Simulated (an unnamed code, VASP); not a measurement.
Nb: VASP beside the unnamed code

```
CELL_PARAMETERS angstrom
0.00000 2.11500 2.17845
2.11500 0.00000 2.17845
2.11500 2.11500 0.00000
ATOMIC_POSITIONS crystal
Nb 0.00000 0.00000 0.00000
```

Change from the starting cell: strain +0.000 along x and y, +0.030 along z, atoms carried along.

Alike in both runs: task single point; functional r2SCAN; k mesh 20 × 20 × 20; occupations gaussian, width 0.15 eV; no spin polarisation.

|  | VASP | unnamed code |
| --- | --- | --- |
| version | VASP 6.6.1 | unnamed code |
| potentials or method | VASP PAW PBE potentials, release 64 (Nb_sv) | scalar-relativistic, plane waves, PAW |
| plane-wave cutoff (eV) | 520 | 500 |
| valence electrons in the cell | 13 | 13 |

VASP gave:

- gap on the k mesh at the Fermi level (eV): none
- pressure (GPa): -6.9
- traceless stress, the component that is largest in VASP (GPa): 4.36

Problem. Which values does the unnamed code return?

Solution. gap on the k mesh at the Fermi level (eV): none; pressure (GPa): -6.7; traceless stress, the component that is largest in VASP (GPa): 4.39.

VASP's potentials were made for PBE, not for r2SCAN. A gap of «none» marks a metal or a gap that the smearing closes.

Run times:

- unnamed code: 12 s of wall time on 1 thread of an Arm Neoverse V2, started by `dft run input.yaml --threads 1 --pin off --max-ram 2560MiB --backend cpu --events-out ev --progress --plain --runs-dir out`.

Each run was timed once on a shared host, so it is rough. A time includes anything else that the run computed. The unnamed code was a development build.
